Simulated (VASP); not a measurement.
# SnSe in VASP: single point with PBE+D3(BJ)

Aim: the single point of SnSe with PBE+D3(BJ).

All numbers are computed with VASP 6.6.1; they aren't measurements. Logs are shortened: lines on timing, memory, paths and dates and some standing lists are left out, and cuts for length are marked.

## (1) The cell of the first run

The cell holds a slab with vacuum, 4 atoms: a = 5.746 Å, b = 5.473 Å, c = 30.000 Å, α = 90.00°, β = 90.00°, γ = 90.00°.

## (2) Single point, PBE+D3(BJ) (strain along x +0.050, then relaxed in part)

INCAR

```
PREC = Accurate ; ENCUT = 400
EDIFF = 1E-6 ; ISMEAR = 0
SIGMA = 0.1 ; LREAL = F
LASPH = T ; NELM = 120
ALGO = Normal ; ISIF = 2
LWAVE = F ; LCHARG = F
LDIPOL = T ; IDIPOL = 3
DIPOL = 0.5 0.5 0.500 ; GGA = PE
IVDW = 12 ; NBANDS = 28
GGA_COMPAT = F ; NELMDL = -8
```

KPOINTS

```
regular mesh
0
Gamma
  8 8 1
```

POSCAR

```
SnSe
1.0
    5.7463739646      0.0000000000      0.0000000000
    0.0000000000      5.4727371092      0.0000000000
    0.0000000000      0.0000000000     30.0000000000
Sn Se
2 2
Direct
    0.0000000000      0.0000000000      0.4925147161
    0.5000000000      0.5000000000      0.5074852839
    0.0000000000      0.5000000000      0.5274762182
    0.5000000000      0.0000000000      0.4725237818
```

Potentials or basis: VASP PAW PBE potentials, release 64 (Sn_d, Se).

On the command line:

```sh
> cat potpaw_PBE.64/Sn_d/POTCAR potpaw_PBE.64/Se/POTCAR > POTCAR
> mpirun -np 1 vasp_std > vasp.out
```

OUTCAR:

```text
PREC = Accurate
   ENCUT = 400
   EDIFF = 1E-6
   ISMEAR = 0
   LREAL = F
   LASPH = T
   NELM = 120
   ISIF = 2
   GGA = PE
   IVDW = 12
   NELMDL = -8
 IVDW          = 12

 ion  position               nearest neighbor table
   1  0.000  0.000  0.493-   3 2.93   3 2.93   4 2.94   4 2.94
   2  0.500  0.500  0.507-   4 2.93   4 2.93   3 2.94   3 2.94
   3  0.000  0.500  0.527-   1 2.93   1 2.93   2 2.94   2 2.94
   4  0.500  0.000  0.473-   2 2.93   2 2.93   1 2.94   1 2.94

  LATTYP: Found a simple orthorhombic cell.
 ALAT       =     5.4727371092
 B/A-ratio  =     1.0500000000
 C/A-ratio  =     5.4817177221

  Lattice vectors:

 A1 = (   0.0000000000,  -5.4727371092,   0.0000000000)
 A2 = (   5.7463739646,   0.0000000000,   0.0000000000)
 A3 = (   0.0000000000,   0.0000000000,  30.0000000000)

Analysis of symmetry for initial positions (statically):
=====================================================================
 Subroutine PRICEL returns:
 Original cell was already a primitive cell.

 Routine SETGRP: Setting up the symmetry group for a
 simple orthorhombic supercell.

 Subroutine GETGRP returns: Found  8 space group operations
 (whereof  4 operations were pure point group operations)
 out of a pool of  8 trial point group operations.

The static configuration has the point symmetry C_2v.
 The point group associated with its full space group is D_2h.

Analysis of symmetry for dynamics (positions and initial velocities):
=====================================================================
 Subroutine PRICEL returns:
 Original cell was already a primitive cell.

 Routine SETGRP: Setting up the symmetry group for a
 simple orthorhombic supercell.

 Subroutine GETGRP returns: Found  8 space group operations
 (whereof  4 operations were pure point group operations)
 out of a pool of  8 trial point group operations.

The dynamic configuration has the point symmetry C_2v.
 The point group associated with its full space group is D_2h.

 Subroutine INISYM returns: Found  8 space group operations
 (whereof  4 operations are pure point group operations),
 and found     1 'primitive' translations

----------------------------------------------------------------------------------------

                                     Primitive cell

  volume of cell :     943.4518

  direct lattice vectors                    reciprocal lattice vectors
     5.746373965  0.000000000  0.000000000     0.174022785  0.000000000  0.000000000
     0.000000000  5.472737109  0.000000000     0.000000000  0.182723924  0.000000000
     0.000000000  0.000000000 30.000000000     0.000000000  0.000000000  0.033333333

  length of vectors
     5.746373965  5.472737109 30.000000000     0.174022785  0.182723924  0.033333333

  position of ions in fractional coordinates (direct lattice)
     0.000000000  0.000000000  0.492514716
     0.500000000  0.500000000  0.507485284
     0.000000000  0.500000000  0.527476218
     0.500000000  0.000000000  0.472523782

  ion indices of the primitive-cell ions
   primitive index   ion index
                 1           1
                 2           2
                 3           3
                 4           4

----------------------------------------------------------------------------------------

 KPOINTS: regular mesh

Automatic generation of k-mesh.
 Grid dimensions read from file:
 generate k-points for:    8    8    1

 Generating k-lattice:

  Cartesian coordinates                     Fractional coordinates (reciprocal lattice)
     0.021752848  0.000000000  0.000000000     0.125000000  0.000000000  0.000000000
     0.000000000  0.022840491  0.000000000     0.000000000  0.125000000  0.000000000
     0.000000000  0.000000000  0.033333333     0.000000000  0.000000000  1.000000000

  Length of vectors
     0.021752848  0.022840491  0.033333333

  Shift w.r.t. Gamma in fractional coordinates (k-lattice)
     0.000000000  0.000000000  0.000000000

 Subroutine IBZKPT returns following result:
 ===========================================

 Found     25 irreducible k-points:

 Following reciprocal coordinates:
            Coordinates               Weight
  0.000000  0.000000  0.000000      1.000000
  0.125000  0.000000  0.000000      2.000000
  0.250000  0.000000  0.000000      2.000000
  0.375000  0.000000  0.000000      2.000000
  0.500000  0.000000  0.000000      1.000000
  0.000000  0.125000  0.000000      2.000000
[... 16 lines left out ...]
  0.250000  0.500000  0.000000      2.000000
  0.375000  0.500000  0.000000      2.000000
   k-points           NKPTS =     25   k-points in BZ     NKDIM =     25   number of bands    NBANDS=     28
   number of dos      NEDOS =    301   number of ions     NIONS =      4
   total plane-waves  NPLWV = 282240
   dimension x,y,z NGX =    40 NGY =   36 NGZ =  196
   dimension x,y,z NGXF=    80 NGYF=   72 NGZF=  392
   ions per type =               2   2
   NGX,Y,Z   is equivalent  to a cutoff of  11.57, 10.94, 10.86 a.u.
   NGXF,Y,Z  is equivalent  to a cutoff of  23.14, 21.87, 21.72 a.u.
 SYSTEM =  unknown system
   PREC   = accura    normal or accurate (medium, high low for compatibility)
   ISTART =      0    job   : 0-new  1-cont  2-samecut
   ICHARG =      2    charge: 1-file 2-atom 10-const
   ISPIN  =      1    spin polarized calculation?
   LNONCOLLINEAR =      F non collinear calculations
   LSORBIT =      F    spin-orbit coupling
   LASPH  =      T    aspherical Exc in radial PAW
   ENCUT  =  400.0 eV  29.40 Ry    5.42 a.u.   9.37  8.92 48.92*2*pi/ulx,y,z
   NELM   =    120;   NELMIN=  2; NELMDL= -8     # of ELM steps
   EDIFF  = 0.1E-05   stopping-criterion for ELM
   LREAL  =      F    real-space projection
[... 7 lines left out ...]
   TEBEG  =    0.0;   TEEND  =   0.0 temperature during run
   PSTRESS=    0.0 pullay stress
   NELECT =      40.0000    total number of electrons
   NUPDOWN=      -1.0000    fix difference up-down
   EMIN   =  10.00;   EMAX   =-10.00  energy-range for DOS
   EFERMI =   0.00;   METHOD = LEGACY
   ISMEAR =     0;   SIGMA  =   0.10  broadening in eV -4-tet -1-fermi 0-gaus
   EFERMI_NEDOS =   21; number of points for ismear=-14 and -15
   IALGO  =     38    algorithm
   IMIX   =      4    mixing-type and parameters
     AMIX     =   0.40;   BMIX     =  1.00
     AMIX_MAG =   1.60;   BMIX_MAG =  1.00
  volume/ion in A,a.u.               =     235.86      1591.68
  Fermi-wavevector in a.u.,A,eV,Ry     =   0.570849  1.078749  4.433718  0.325869
  Thomas-Fermi vector in A             =   1.611071
   LORBIT       =      0    0 simple, 1 ext, 2 COOP (PROOUT), +10 PAW based schemes
   GGA     = PE    functional components
   LHFCALC =     F    Hartree Fock is set to
   AEXX    =    0.0000 exact exchange contribution
   IVDW    =    12    specifies the selected vdW correction
   LEPSILON=     F    determine dielectric tensor
   LRPA    =     F    only Hartree local field effects (RPA)
 non-spin polarized calculation
 Gauss-broadening in eV      SIGMA  =   0.10
  energy-cutoff  :      400.00
  volume of cell :      943.45
 maximum number of plane-waves:     17200
 NGX is ok and might be reduce to    40
   NGX = 19   NGY = 17   NGZ = 97

 dipolmoment           0.000000      0.000000      0.000000 electrons x Angstroem

 number of electron      40.0000046 magnetization

 dipolmoment           0.000000      0.000000     -0.000000 electrons x Angstroem

 Free energy of the ion-electron system (eV)
  ---------------------------------------------------
  ext. energy  EPLUGINS =         0.00000000
  ---------------------------------------------------
  free energy    TOTEN  =       -15.19528815 eV

  energy without entropy =      -15.18893187  energy(sigma->0) =      -15.19211001

 E-fermi :  -2.8661     XC(G=0):  -1.5689

 val. band max:       -3.0292614899   @ k =   0.5000   0.3750   0.0000
 cond. band min:      -2.8309731600   @ k =   0.3750   0.2500   0.0000
 fundamental gap:      0.1982883299
 Fermi energy:        -2.8661364829

 k-point     1 :       0.0000    0.0000    0.0000
  band No.  band energies     occupation
      1     -25.0889      2.00000
      2     -25.0713      2.00000
      3     -25.0637      2.00000
      4     -25.0582      2.00000
      5     -25.0487      2.00000
      6     -25.0425      2.00000
[... 20 lines left out ...]
     27       1.0965      0.00000
     28       1.2005      0.00000

 k-point     2 :       0.1250    0.0000    0.0000
  band No.  band energies     occupation
      1     -25.0882      2.00000
      2     -25.0719      2.00000
      3     -25.0635      2.00000
      4     -25.0584      2.00000
      5     -25.0485      2.00000
      6     -25.0427      2.00000
[... 20 lines left out ...]
     27       1.0921      0.00000
     28       1.2823      0.00000

 k-point     3 :       0.2500    0.0000    0.0000
  band No.  band energies     occupation
      1     -25.0860      2.00000
      2     -25.0736      2.00000
      3     -25.0630      2.00000
      4     -25.0591      2.00000
      5     -25.0479      2.00000
      6     -25.0435      2.00000
[... 20 lines left out ...]
     27       0.9783      0.00000
     28       1.1656      0.00000

 k-point     4 :       0.3750    0.0000    0.0000
  band No.  band energies     occupation
      1     -25.0830      2.00000
      2     -25.0763      2.00000
      3     -25.0622      2.00000
      4     -25.0601      2.00000
      5     -25.0470      2.00000
      6     -25.0446      2.00000
[... 578 lines left out ...]
     27       1.3941      0.00000
     28       1.3941      0.00000

 k-point    23 :       0.2500    0.5000    0.0000
  band No.  band energies     occupation
      1     -25.0800      2.00000
      2     -25.0800      2.00000
      3     -25.0622      2.00000
      4     -25.0622      2.00000
      5     -25.0452      2.00000
      6     -25.0452      2.00000
[... 20 lines left out ...]
     27       1.5169      0.00000
     28       1.5169      0.00000

 k-point    24 :       0.3750    0.5000    0.0000
  band No.  band energies     occupation
      1     -25.0798      2.00000
      2     -25.0798      2.00000
      3     -25.0629      2.00000
      4     -25.0629      2.00000
      5     -25.0449      2.00000
      6     -25.0449      2.00000
[... 20 lines left out ...]
     27       1.6853      0.00000
     28       1.6853      0.00000

 [... further k-points ...]

------------------------ aborting loop because EDIFF is reached ----------------------------------------

 vacuum level on the upper side and lower side of the slab       (xc-potential included)        -0.004        -0.004

 Edisp (eV)   -0.62571

 E8    (eV) :    -0.2994

  FORCE on cell =-STRESS in cart. coord.  units (eV):
  Direction    XX          YY          ZZ          XY          YZ          ZX
  --------------------------------------------------------------------------------------
  -------------------------------------------------------------------------------------
  Total      -0.13939    -2.35518    -0.04071     0.00000     0.00000     0.00000
  in kB      -0.23671    -3.99959    -0.06914     0.00000     0.00000     0.00000
  external pressure =       -1.44 kB  Pullay stress =        0.00 kB

 VOLUME and BASIS-vectors are now :
 -----------------------------------------------------------------------------
  energy-cutoff  :      400.00
  volume of cell :      943.45
      direct lattice vectors                 reciprocal lattice vectors
     5.746373965  0.000000000  0.000000000     0.174022785  0.000000000  0.000000000
     0.000000000  5.472737109  0.000000000     0.000000000  0.182723924  0.000000000
     0.000000000  0.000000000 30.000000000     0.000000000  0.000000000  0.033333333

 POSITION                                       TOTAL-FORCE (eV/Angst)
 -----------------------------------------------------------------------------------
      0.00000      0.00000     14.77544         0.000000      0.000000     -0.001037
      2.87319      2.73637     15.22456         0.000000      0.000000      0.001037
      0.00000      2.73637     15.82429         0.000000      0.000000      0.001707
      2.87319      0.00000     14.17571         0.000000      0.000000     -0.001707
 -----------------------------------------------------------------------------------
    total drift:                               -0.000000     -0.000000     -0.000000

  FREE ENERGIE OF THE ION-ELECTRON SYSTEM (eV)
  ---------------------------------------------------
  free  energy   TOTEN  =       -15.8210028339 eV

  energy  without entropy=      -15.8146465604  energy(sigma->0) =      -15.81782470

 vacuum level on the upper side and lower side of the slab         1.166         1.166
```

Run time: 18 min. Hardware: 1 thread of Oxide Virtual Turin-like, shared host; peak memory 0.81 GiB.

Results:

| Quantity | Value |
| --- | --- |
| Free energy | -15.8210 eV |
| Band gap on the k mesh | zero (bands 20 and 21 overlap by 0.02 eV) |
| Dispersion energy per atom | -0.156 eV |

Levels at points of the mesh, in eV from the Fermi level:
| k point | band 17 | band 18 | band 19 | band 20 | band 21 | band 22 | band 23 | band 24 |
| --- | --- | --- | --- | --- | --- | --- | --- | --- |
| (0.00, 0.00, 0.00) | -3.10 | -2.93 | -2.72 | -1.68 | 0.66 | 0.76 | 2.76 | 3.31 |
| (0.50, 0.00, 0.00) | -2.21 | -2.21 | -1.44 | -1.44 | 0.48 | 0.48 | 1.87 | 1.87 |
| (0.00, 0.50, 0.00) | -2.84 | -2.84 | -1.57 | -1.57 | 1.38 | 1.38 | 2.47 | 2.47 |
| (0.50, 0.50, 0.00) | -2.80 | -2.80 | 0.06 | 0.06 | 1.03 | 1.03 | 1.48 | 1.48 |

Caveat: the cell differs from its parent crystal (strain along x +0.050, then relaxed in part); spin-orbit coupling is left out, which moves the levels of the heavy elements.

The gap in the log of VASP goes by the Fermi energy; the results here count the filled bands.